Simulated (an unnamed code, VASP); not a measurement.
Two plane-wave programs on MgSe

```
Mg Se
1.0
     4.24060    0.00000    0.00000
    -2.12030    3.67246    0.00000
     0.00000    0.00000    6.81863
Mg Se
2 2
Direct
  0.66667 0.33333 0.49766
  0.33333 0.66667 0.99766
  0.66667 0.33333 0.87734
  0.33333 0.66667 0.37734
```

Alike in both runs: functional PBEsol; k mesh 6 × 6 × 4; no spin polarisation.

The unnamed code relaxed the structure, and its values are those at the end. VASP's run is a single point on that final structure, the one shown.

```csv
,VASP,unnamed code
version,VASP 6.6.1,unnamed code
potentials or method,"VASP PAW PBE potentials, release 64 (Mg, Se)","PAW with the unnamed code's default frozen-core files, scalar-relativistic"
plane-wave cutoff (eV),600,420
occupations,"gaussian, width 0.01 eV",fixed
valence electrons in the cell,16,52
```

|  | VASP | unnamed code | unnamed code less VASP |
| --- | --- | --- | --- |
| gap on the k mesh at the Fermi level (eV) | 2.46 | 2.46 | -0.002 |
| pressure (GPa) | -0.7 | -0.7 | 0.00 |

VASP's potentials were made for PBE, not for PBEsol. VASP's potentials hold 16 valence electrons a cell and the unnamed code's 52, so a difference there can come from the potentials and not from the codes.

Cost of the runs:

- unnamed code: 4.5 s of wall time on 2 threads of an Intel Xeon Platinum 8488C (Sapphire Rapids), started by `dft run input.yaml --threads 2 --pin off --max-ram 6144MiB --backend cpu --events-out ev --progress --plain --runs-dir out`.

Each time is that of a single run on a shared host, so it is rough. The unnamed code's time covers its whole relaxation. The unnamed code was a development build. These times show the scale of the cost.
